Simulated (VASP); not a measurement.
Set up this calculation in VASP 6.6.1, as the native input.

- Task: single point
- Functional: PBE
- Potentials or basis: VASP PAW PBE potentials, release 64 (Ca_sv, F)
- Cutoff: 600 eV
- k mesh: 6 × 6 × 8
- Occupations: gaussian, width 0.05 eV
- Spin: no spin polarisation
- Dipole correction: no
- Further INCAR settings: ALGO = Normal; EDIFF = 1e-06; NBANDS = 19

The structure of CaF2 lies in POSCAR:

```
CaF2
1.0
    3.7470998579      0.0000000000      0.0000000000
    0.0000000000      3.7470998579      0.0000000000
    0.0000000000      0.0000000000      3.0648967463
Ca F
1 2
Direct
    0.0000000000      0.0000000000      0.5000000000
    0.0000000000      0.5000000000      0.0000000000
    0.5000000000      0.0000000000      0.0000000000
```

This cell differs from its parent crystal: strain +0.0150 x Voigt [0, 0, 1, 0, 0, 0].

One way to write it, as run:

INCAR

```
SYSTEM = CaF2
PREC     = Accurate       ! precision mode
ENCUT    = 600            ! plane-wave cutoff, eV
EDIFF    = 1E-6           ! SCF threshold, eV
ISMEAR   = 0              ! smearing method
SIGMA    = 0.05           ! smearing width, eV
LREAL    = .FALSE.        ! projectors in reciprocal space
LASPH    = .TRUE.         ! aspherical terms in the spheres
NELM     = 120            ! most SCF steps
ALGO     = Normal         ! electronic algorithm
ISIF     = 2              ! what is computed and relaxed
LWAVE    = .FALSE.        ! write WAVECAR
LCHARG   = .FALSE.        ! write CHGCAR
GGA      = PE             ! functional
NBANDS   = 19             ! bands
GGA_COMPAT= .FALSE.
```

KPOINTS

```
Automatic mesh
0
G
  6 6 8
  0 0 0
```

Potentials or basis: VASP PAW PBE potentials, release 64 (Ca_sv, F).

Command:

```console
$ cat potpaw_PBE.64/Ca_sv/POTCAR potpaw_PBE.64/F/POTCAR > POTCAR
$ mpirun -np 1 vasp_std > vasp.out
```

It gave:

```yaml
Pressure: -1.1 GPa
Band_gap_on_the_k_mesh: 5.11 eV, indirect (least direct gap 5.69 eV)
```

Caveat: the cell differs from its parent crystal (strain +0.0150 x Voigt [0, 0, 1, 0, 0, 0]).

Run time: 47 s on 1 thread of AMD EPYC 7R13, with other jobs on the host, peak memory 0.16 GiB.
